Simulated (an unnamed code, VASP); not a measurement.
# SbP5: VASP beside the unnamed code

```
Sb P
1.0
     4.81140    0.00000    0.00000
    -2.40570    4.16679    0.00000
     0.00000    0.00000    5.43296
Sb P
1 5
Direct
  0.00000 0.00000 0.50000
  0.33333 0.66667 0.70776
  0.66667 0.33333 0.70776
  0.66667 0.33333 0.29224
  0.33333 0.66667 0.29224
  0.00000 0.00000 0.00000
```

Alike in both runs: functional PBE; k mesh 12 × 12 × 8; occupations gaussian, width 0.1 eV; no spin polarisation.

The unnamed code relaxed the structure, and its values are those at the end. VASP's run is a single point on that final structure, the one shown.

|  | VASP | unnamed code |
| --- | --- | --- |
| version | VASP 6.6.1 | unnamed code |
| potentials or method | VASP PAW PBE potentials, release 64 (Sb, P) | scalar-relativistic, plane waves, PAW |
| plane-wave cutoff (eV) | 520 | 420 |
| valence electrons in the cell | 30 | 40 |

|  | VASP | unnamed code | unnamed code less VASP |
| --- | --- | --- | --- |
| gap on the k mesh at the Fermi level (eV) | none | none | - |
| pressure (GPa) | -0.2 | 0.0 | +0.22 |
| rms of the force components (eV/Å) | 0.018 | 0.004 | -0.0136 |

A gap of «none» marks a metal or a gap that the smearing closes. VASP's potentials hold 30 valence electrons a cell and the unnamed code's 40, so a difference there can come from the potentials and not from the codes.

Neither program's run includes spin-orbit coupling.

Run times:

- unnamed code: 114 s of wall time on 1 thread of an Intel Xeon at 2.7 GHz, started by `dft run input.yaml --threads 1 --pin off --max-ram 2560MiB --backend cpu --events-out ev --progress --plain --runs-dir out`.

Each run was timed once on a host shared with other jobs, which can slow it. The unnamed code's time covers its whole relaxation, of 6 steps. The unnamed code was a development build. These times show the scale of the cost.
